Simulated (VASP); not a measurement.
Pr2F3:

```
CELL_PARAMETERS angstrom
3.99758 0.00000 0.00000
-1.99879 3.46201 0.00000
0.00000 0.00000 6.25581
ATOMIC_POSITIONS crystal
Pr 0.66667 0.33333 0.75214
Pr 0.33333 0.66667 0.24786
F 0.66667 0.33333 0.35484
F 0.33333 0.66667 0.64516
F 0.00000 0.00000 0.00000
```

The cell was generated, and may not be a known phase.

- Program: VASP 6.6.1
- Task: relaxation of cell and atoms
- Functional: PBE
- Potentials or basis: VASP PAW PBE potentials, release 64 (Pr, F)
- Cutoff: 600 eV
- k mesh: 6 × 6 × 4
- Occupations: gaussian, width 0.1 eV
- Spin: no spin polarisation

At the start: pressure 0.4 GPa; volume 17.32 Å³/atom.

Problem. How do energy, volume and symmetry change on relaxing?

Solution. Over 20 steps the energy falls by 90.1 meV/atom and the volume is 16.03 Å³/atom (-7.4 %); space group P-3m1 (No. 164, to 0.1 Å) before and after.

The path:
```tsv
step	energy change (eV)	largest force (eV/Å)	pressure (GPa)	volume (Å³)
1	0.0000	0.3693	0.42	86.58
2	-0.0182	0.2629	-0.41	87.14
3	-0.0356	0.2753	-1.63	88.20
4	-0.0501	0.3269	-1.38	87.66
5	-0.0959	0.4800	-0.84	86.04
6	-0.2042	0.7316	0.66	82.79
7	-0.3775	0.4881	4.75	76.27
8	-0.3810	0.5816	4.51	76.98
9	-0.3803	0.5285	4.90	76.58
10	-0.3855	0.4452	4.98	76.44
11	-0.3879	0.3389	5.03	76.26
12	-0.3956	0.3178	4.48	76.51
13	-0.4155	0.2534	3.41	77.24
14	-0.4411	0.1296	1.55	78.72
15	-0.4411	0.1360	-1.61	81.73
16	-0.4492	0.0797	-0.04	80.16
17	-0.4492	0.0750	0.13	80.08
18	-0.4493	0.0716	0.07	80.09
19	-0.4497	0.0536	0.12	80.11
20	-0.4503	0.0330	0.14	80.14
```

Final structure:
```
Pr F
1.0
     3.65746    0.00000    0.00000
    -1.82873    3.16745    0.00000
     0.00000    0.00000    6.91793
Pr F
2 3
Direct
  0.66667 0.33333 0.79665
  0.33333 0.66667 0.20335
  0.66667 0.33333 0.38123
  0.33333 0.66667 0.61877
  0.00000 0.00000 0.00000
```

Caveat: the highest band is partly filled, so the run has too few bands; an odd number of electrons without spin polarisation forces a metal; a magnetic or distorted state may lie lower; the run has no spin polarisation; semilocal functionals describe open f shells poorly, which spoils levels, moments and volumes.

Timing: the PBE cell relaxation behind this (5 atoms in its input) took 17 min (wall time) on one MPI rank of Intel Xeon 6975P-C (Granite Rapids). The command was `mpirun -np 1 vasp_std > vasp.out`. The host was shared with other jobs.
